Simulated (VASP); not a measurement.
# TiO2 (Fd-3m) in VASP: notebook

TiO2 is run at these levels: r2SCAN; tasks: single point.

Everything below comes from runs of VASP 6.6.1. Logs are shortened: lines on timing, memory, paths and dates and some standing lists are left out, and cuts for length are marked.

## (1) The cell of the first run

The structure is cubic, space group Fd-3m (No. 227). Conventional cell: a = 8.357 Å, b = 8.357 Å, c = 8.357 Å, α = 90.00°, β = 90.00°, γ = 90.00°. Within 2.6 Å of Ti (site symmetry -3m) lie 6 O at 1.97 Å. Within 2.6 Å of O (site symmetry 3m) lie 3 Ti at 1.97 Å and 3 O at 2.58 Å.

## (2) Single point, r2SCAN

POSCAR reads:

```
TiO2
1.0
    0.0000000000      4.1786655640      4.1786655640
    4.1786655640      0.0000000000      4.1786655640
    4.1786655640      4.1786655640      0.0000000000
Ti O
4 8
Direct
    0.6250000000      0.6250000000      0.1250000000
    0.1250000000      0.6250000000      0.6250000000
    0.6250000000      0.1250000000      0.6250000000
    0.6250000000      0.6250000000      0.6250000000
    0.3907766822      0.3907766822      0.3907766822
    0.3907766822      0.8276699535      0.3907766822
    0.3907766822      0.3907766822      0.8276699535
    0.8276699535      0.3907766822      0.3907766822
    0.8592233178      0.8592233178      0.4223300465
    0.4223300465      0.8592233178      0.8592233178
    0.8592233178      0.4223300465      0.8592233178
    0.8592233178      0.8592233178      0.8592233178
```

INCAR.step1 reads:

```
ALGO = Normal ; EDIFF = 1E-4
ENCUT = 520 ; GGA = PE
ISMEAR = 0 ; LASPH = True
LCHARG = False ; LREAL = False
LWAVE = True ; NBANDS = 60
NELM = 60 ; PREC = Accurate
SIGMA = 0.02
```

INCAR.step2 reads:

```
ALGO = Normal ; EDIFF = 1E-6
ENCUT = 520 ; ISIF = 2
ISMEAR = 0 ; ISTART = 1
LASPH = True ; LCHARG = False
LMIXTAU = True ; LREAL = False
LWAVE = False ; METAGGA = R2SCAN
NBANDS = 60 ; NELM = 60
PREC = Accurate ; SIGMA = 0.02
```

KPOINTS reads:

```
k-points
0
Gamma
  6 6 6
```

Potentials or basis: VASP PAW PBE potentials, release 64 (Ti_sv, O).

Launch:

```bash
> cat potpaw_PBE.64/Ti_sv/POTCAR potpaw_PBE.64/O/POTCAR > POTCAR
> cp INCAR.step1 INCAR
> mpirun -np 1 vasp_std > vasp.out
> cp INCAR.step2 INCAR
> mpirun -np 1 vasp_std > vasp.out
```

OUTCAR:

```text
EDIFF = 1E-6
   ENCUT = 520
   ISIF = 2
   ISMEAR = 0
   ISTART = 1
   LASPH = True
   LREAL = False
   METAGGA = R2SCAN
   NELM = 60
   PREC = Accurate

 ion  position               nearest neighbor table
   1  0.625  0.625  0.125-   5 1.97  12 1.97   8 1.97  10 1.97  11 1.97   6 1.97
   2  0.125  0.625  0.625-   5 1.97  12 1.97   7 1.97   9 1.97  11 1.97   6 1.97
   3  0.625  0.125  0.625-   5 1.97  12 1.97   8 1.97   9 1.97  10 1.97   7 1.97
   4  0.625  0.625  0.625-   7 1.97   9 1.97   8 1.97   6 1.97  10 1.97  11 1.97
   5  0.391  0.391  0.391-   1 1.97   2 1.97   3 1.97
   6  0.391  0.828  0.391-   4 1.97   2 1.97   1 1.97
   7  0.391  0.391  0.828-   4 1.97   3 1.97   2 1.97
   8  0.828  0.391  0.391-   4 1.97   3 1.97   1 1.97
   9  0.859  0.859  0.422-   4 1.97   3 1.97   2 1.97
  10  0.422  0.859  0.859-   4 1.97   3 1.97   1 1.97
  11  0.859  0.422  0.859-   4 1.97   2 1.97   1 1.97
  12  0.859  0.859  0.859-   1 1.97   2 1.97   3 1.97

  LATTYP: Found a face centered cubic cell.
 ALAT       =     8.3573311280

  Lattice vectors:

 A1 = (   0.0000000000,   4.1786655640,   4.1786655640)
 A2 = (   4.1786655640,   0.0000000000,   4.1786655640)
 A3 = (   4.1786655640,   4.1786655640,   0.0000000000)

Analysis of symmetry for initial positions (statically):
=====================================================================
 Subroutine PRICEL returns:
 Original cell was already a primitive cell.

 Routine SETGRP: Setting up the symmetry group for a
 face centered cubic supercell.

 Subroutine GETGRP returns: Found 48 space group operations
 (whereof 24 operations were pure point group operations)
 out of a pool of 48 trial point group operations.

The static configuration has the point symmetry T_d .
 The point group associated with its full space group is O_h .

Analysis of symmetry for dynamics (positions and initial velocities):
=====================================================================
 Subroutine PRICEL returns:
 Original cell was already a primitive cell.

 Routine SETGRP: Setting up the symmetry group for a
 face centered cubic supercell.

 Subroutine GETGRP returns: Found 48 space group operations
 (whereof 24 operations were pure point group operations)
 out of a pool of 48 trial point group operations.

The dynamic configuration has the point symmetry T_d .
 The point group associated with its full space group is O_h .

 Subroutine INISYM returns: Found 48 space group operations
 (whereof 24 operations are pure point group operations),
 and found     1 'primitive' translations

----------------------------------------------------------------------------------------

                                     Primitive cell

  volume of cell :     145.9294

  direct lattice vectors                    reciprocal lattice vectors
     0.000000000  4.178665564  4.178665564    -0.119655424  0.119655424  0.119655424
     4.178665564  0.000000000  4.178665564     0.119655424 -0.119655424  0.119655424
     4.178665564  4.178665564  0.000000000     0.119655424  0.119655424 -0.119655424

  length of vectors
     5.909525513  5.909525513  5.909525513     0.207249274  0.207249274  0.207249274

  position of ions in fractional coordinates (direct lattice)
     0.625000000  0.625000000  0.125000000
     0.125000000  0.625000000  0.625000000
     0.625000000  0.125000000  0.625000000
     0.625000000  0.625000000  0.625000000
     0.390776682  0.390776682  0.390776682
     0.390776682  0.827669953  0.390776682
     0.390776682  0.390776682  0.827669953
     0.827669953  0.390776682  0.390776682
     0.859223318  0.859223318  0.422330047
     0.422330047  0.859223318  0.859223318
     0.859223318  0.422330047  0.859223318
     0.859223318  0.859223318  0.859223318

  ion indices of the primitive-cell ions
   primitive index   ion index
                 1           1
                 2           2
                 3           3
                 4           4
                 5           5
                 6           6
                 7           7
                 8           8
                 9           9
                10          10
                11          11
                12          12

----------------------------------------------------------------------------------------

 KPOINTS: k-points

Automatic generation of k-mesh.
 Grid dimensions read from file:
 generate k-points for:    6    6    6

 Generating k-lattice:

  Cartesian coordinates                     Fractional coordinates (reciprocal lattice)
    -0.019942571  0.019942571  0.019942571     0.166666667  0.000000000  0.000000000
     0.019942571 -0.019942571  0.019942571     0.000000000  0.166666667  0.000000000
     0.019942571  0.019942571 -0.019942571     0.000000000  0.000000000  0.166666667

  Length of vectors
     0.034541546  0.034541546  0.034541546

  Shift w.r.t. Gamma in fractional coordinates (k-lattice)
     0.000000000  0.000000000  0.000000000

 Subroutine IBZKPT returns following result:
 ===========================================

 Found     16 irreducible k-points:

 Following reciprocal coordinates:
            Coordinates               Weight
  0.000000  0.000000  0.000000      1.000000
  0.166667  0.000000  0.000000      8.000000
  0.333333  0.000000  0.000000      8.000000
  0.500000  0.000000  0.000000      4.000000
  0.166667  0.166667  0.000000      6.000000
  0.333333  0.166667  0.000000     24.000000
[... 8 lines left out ...]
 -0.333333  0.333333  0.166667     24.000000
 -0.333333  0.500000  0.166667     12.000000
   k-points           NKPTS =     16   k-points in BZ     NKDIM =     16   number of bands    NBANDS=     60
   number of dos      NEDOS =    301   number of ions     NIONS =     12
   total plane-waves  NPLWV = 110592
   dimension x,y,z NGX =    48 NGY =   48 NGZ =   48
   dimension x,y,z NGXF=    96 NGYF=   96 NGZF=   96
   ions per type =               4   8
   NGX,Y,Z   is equivalent  to a cutoff of  13.50, 13.50, 13.50 a.u.
   NGXF,Y,Z  is equivalent  to a cutoff of  27.01, 27.01, 27.01 a.u.
 SYSTEM =  unknown system
   PREC   = accura    normal or accurate (medium, high low for compatibility)
   ISTART =      1    job   : 0-new  1-cont  2-samecut
   ICHARG =      0    charge: 1-file 2-atom 10-const
   ISPIN  =      1    spin polarized calculation?
   LNONCOLLINEAR =      F non collinear calculations
   LSORBIT =      F    spin-orbit coupling
   LASPH  =      T    aspherical Exc in radial PAW
   ENCUT  =  520.0 eV  38.22 Ry    6.18 a.u.  10.99 10.99 10.99*2*pi/ulx,y,z
   NELM   =     60;   NELMIN=  2; NELMDL=  0     # of ELM steps
   EDIFF  = 0.1E-05   stopping-criterion for ELM
   LREAL  =      F    real-space projection
   EDIFFG = 0.1E-04   stopping-criterion for IOM
   NSW    =      0    number of steps for IOM
   IBRION =     -1    ionic relax: 0-MD 1-quasi-New 2-CG
   NFREE  =      0    steps in history (QN), initial steepest desc. (CG)
   ISIF   =      2    stress and relaxation
   ISYM   =      2    0-nonsym 1-usesym 2-fastsym
   POTIM  = 0.5000    time-step for ionic-motion
   TEBEG  =    0.0;   TEEND  =   0.0 temperature during run
   PSTRESS=    0.0 pullay stress
   NELECT =      96.0000    total number of electrons
   NUPDOWN=      -1.0000    fix difference up-down
   EMIN   =  10.00;   EMAX   =-10.00  energy-range for DOS
   EFERMI =   0.00;   METHOD = LEGACY
   ISMEAR =     0;   SIGMA  =   0.02  broadening in eV -4-tet -1-fermi 0-gaus
   EFERMI_NEDOS =   21; number of points for ismear=-14 and -15
   IALGO  =     38    algorithm
   IMIX   =      4    mixing-type and parameters
     AMIX     =   0.40;   BMIX     =  1.00
     AMIX_MAG =   1.60;   BMIX_MAG =  1.00
  volume/ion in A,a.u.               =      12.16        82.07
  Fermi-wavevector in a.u.,A,eV,Ry     =   1.423806  2.690604 27.582069  2.027225
  Thomas-Fermi vector in A             =   2.544365
   LORBIT       =      0    0 simple, 1 ext, 2 COOP (PROOUT), +10 PAW based schemes
   METAGGA = R2SCAN    functional components
   LHFCALC =     F    Hartree Fock is set to
   AEXX    =    0.0000 exact exchange contribution
   IVDW    =     0    specifies the selected vdW correction
   LEPSILON=     F    determine dielectric tensor
   LRPA    =     F    only Hartree local field effects (RPA)
 non-spin polarized calculation
 Gauss-broadening in eV      SIGMA  =   0.02
  energy-cutoff  :      520.00
  volume of cell :      145.93
 maximum number of plane-waves:      3949
 NGX is ok and might be reduce to    48

 number of electron      95.9999961 magnetization

 Free energy of the ion-electron system (eV)
  ---------------------------------------------------
  ext. energy  EPLUGINS =         0.00000000
  ---------------------------------------------------
  free energy    TOTEN  =      -137.30377613 eV

  energy without entropy =     -137.30377613  energy(sigma->0) =     -137.30377613

 E-fermi :   2.1962     XC(G=0): -10.9072

 val. band max:        1.9486728643   @ k =  -0.1667   0.1667   0.0000
 cond. band min:       4.1505028740   @ k =   0.0000   0.0000   0.0000
 fundamental gap:      2.2018300096
 Fermi energy:         2.1961552339

 k-point     1 :       0.0000    0.0000    0.0000
  band No.  band energies     occupation
      1     -56.5516      2.00000
      2     -56.4690      2.00000
      3     -56.4689      2.00000
      4     -56.4689      2.00000
      5     -32.2956      2.00000
      6     -31.9461      2.00000
[... 52 lines left out ...]
     59       6.3870      0.00000
     60       6.3870      0.00000

 k-point     2 :       0.1667    0.0000    0.0000
  band No.  band energies     occupation
      1     -56.5475      2.00000
      2     -56.4731      2.00000
      3     -56.4690      2.00000
      4     -56.4690      2.00000
      5     -32.2647      2.00000
      6     -31.9374      2.00000
[... 879 lines left out ...]
      4     -56.4690      2.00000
      5     -32.0030      2.00000
      6     -32.0029      2.00000
[... 52 lines left out ...]
     59       6.4899      0.00000
     60       6.4900      0.00000

------------------------ aborting loop because EDIFF is reached ----------------------------------------

  FORCE on cell =-STRESS in cart. coord.  units (eV):
  Direction    XX          YY          ZZ          XY          YZ          ZX
  --------------------------------------------------------------------------------------
  -------------------------------------------------------------------------------------
  Total        1.1554881      1.1554881      1.1554881      0.0000000     -0.0000000     -0.0000000
  in kB       12.6862486     12.6862486     12.6862486      0.0000000     -0.0000000     -0.0000000
  external PRESSURE =      12.6862486 kB  Pullay stress =       0.0000000 kB

 VOLUME and BASIS-vectors are now :
 -----------------------------------------------------------------------------
  energy-cutoff  :      520.00
  volume of cell :      145.93
      direct lattice vectors                 reciprocal lattice vectors
     0.000000000  4.178665564  4.178665564    -0.119655424  0.119655424  0.119655424
     4.178665564  0.000000000  4.178665564     0.119655424 -0.119655424  0.119655424
     4.178665564  4.178665564  0.000000000     0.119655424  0.119655424 -0.119655424

 POSITION                                       TOTAL-FORCE (eV/Angst)
 -----------------------------------------------------------------------------------
      3.13400      3.13400      5.22333         0.000000      0.000000      0.000000
      5.22333      3.13400      3.13400         0.000000      0.000000      0.000000
      3.13400      5.22333      3.13400         0.000000      0.000000      0.000000
      5.22333      5.22333      5.22333         0.000000      0.000000      0.000000
      3.26585      3.26585      3.26585        -0.055081     -0.055081     -0.055081
      5.09148      3.26585      5.09148         0.055081     -0.055081      0.055081
      5.09148      5.09148      3.26585         0.055081      0.055081     -0.055081
      3.26585      5.09148      5.09148        -0.055081      0.055081      0.055081
      5.35518      5.35518      7.18081        -0.055081     -0.055081      0.055081
      7.18081      5.35518      5.35518         0.055081     -0.055081     -0.055081
      5.35518      7.18081      5.35518        -0.055081      0.055081     -0.055081
      7.18081      7.18081      7.18081         0.055081      0.055081      0.055081
 -----------------------------------------------------------------------------------
    total drift:                                0.000000      0.000000      0.000000

  FREE ENERGIE OF THE ION-ELECTRON SYSTEM (eV)
  ---------------------------------------------------
  free  energy   TOTEN  =      -137.3037761319 eV

  energy  without entropy=     -137.3037761319  energy(sigma->0) =     -137.30377613
```

It took 26 min on 1 thread of AMD EPYC 7R13, shared host; peak memory 0.42 GiB.

What came out:

| Item | Value |
| --- | --- |
| Free energy | -137.3038 eV |
| Pressure | 1.3 GPa |
| Largest force | 0.095 eV/Å |
| Band gap on the k mesh | 2.20 eV (least direct gap 2.24 eV) |

Forces on the atoms (eV/Å):
```
Ti   0.000  0.000  0.000
Ti   0.000  0.000  0.000
Ti   0.000  0.000  0.000
Ti   0.000  0.000  0.000
O   -0.055 -0.055 -0.055
O    0.055 -0.055  0.055
O    0.055  0.055 -0.055
O   -0.055  0.055  0.055
O   -0.055 -0.055  0.055
O    0.055 -0.055 -0.055
O   -0.055  0.055 -0.055
O    0.055  0.055  0.055
```

Levels at points of the mesh, in eV from the valence-band top:
| k point | band 46 | band 47 | band 48 | band 49 | band 50 | band 51 |
| --- | --- | --- | --- | --- | --- | --- |
| (0.00, 0.00, 0.00) | -0.04 | -0.04 | -0.04 | 2.20 | 2.20 | 3.78 |
| (0.50, 0.00, 0.00) | -0.67 | -0.02 | -0.02 | 2.96 | 2.96 | 4.00 |
| (0.50, 0.50, 0.00) | -0.74 | -0.24 | -0.24 | 3.41 | 3.41 | 3.71 |

Caveat: the PAW data sets were made with another functional, which shifts forces and pressure a little.

## (3) Single point, r2SCAN

POSCAR is that of step 2.

INCAR.step1 reads:

```
SYSTEM = TiO2
ALGO = Normal ; EDIFF = 1E-4
ENCUT = 520 ; GGA = PE
ISMEAR = 0 ; LASPH = .TRUE.
LCHARG = .FALSE. ; LREAL = .FALSE.
LWAVE = .TRUE. ; NBANDS = 60
NELM = 100 ; PREC = Accurate
SIGMA = 0.05
```

INCAR.step2 reads:

```
SYSTEM = TiO2
ALGO = Normal ; EDIFF = 1E-6
ENCUT = 520 ; ISIF = 2
ISMEAR = 0 ; ISTART = 1
LASPH = .TRUE. ; LCHARG = .FALSE.
LMIXTAU = .TRUE. ; LREAL = .FALSE.
LWAVE = .FALSE. ; METAGGA = R2SCAN
NBANDS = 60 ; NELM = 100
PREC = Accurate ; SIGMA = 0.05
```

KPOINTS reads:

```
k-points
0
G
  6 6 6
  0 0 0
```

Potentials or basis: VASP PAW PBE potentials, release 64 (Ti_sv, O).

Launch:

```bash
> cat potpaw_PBE.64/Ti_sv/POTCAR potpaw_PBE.64/O/POTCAR > POTCAR
> cp INCAR.step1 INCAR
> mpirun -np 1 vasp_std > vasp.out
> cp INCAR.step2 INCAR
> mpirun -np 1 vasp_std > vasp.out
```

Wall time 25 min (1 thread of AMD EPYC 7R13, shared host); peak memory 0.42 GiB.

Results (log left out):

* Free energy: -137.3038 eV
* Pressure: 1.3 GPa
* Largest force: 0.095 eV/Å
* Band gap on the k mesh: 2.20 eV (least direct gap 2.24 eV)

Forces on the atoms (eV/Å):
```
Ti   0.000  0.000  0.000
Ti   0.000  0.000  0.000
Ti   0.000  0.000  0.000
Ti   0.000  0.000  0.000
O   -0.055 -0.055 -0.055
O    0.055 -0.055  0.055
O    0.055  0.055 -0.055
O   -0.055  0.055  0.055
O   -0.055 -0.055  0.055
O    0.055 -0.055 -0.055
O   -0.055  0.055 -0.055
O    0.055  0.055  0.055
```

Levels at points of the mesh, in eV from the valence-band top:
```tsv
k point	band 44	band 45	band 46	band 47	band 48	band 49	band 50	band 51	band 52	band 53
(0.00, 0.00, 0.00)	-0.93	-0.93	-0.04	-0.04	-0.04	2.20	2.20	3.78	3.78	3.78
(0.50, 0.00, 0.00)	-0.69	-0.69	-0.67	-0.02	-0.02	2.96	2.96	4.00	4.00	4.07
(0.50, 0.50, 0.00)	-0.75	-0.74	-0.74	-0.24	-0.24	3.41	3.41	3.71	3.71	4.12
```

Caveat: the PAW data sets were made with another functional, which shifts forces and pressure a little.
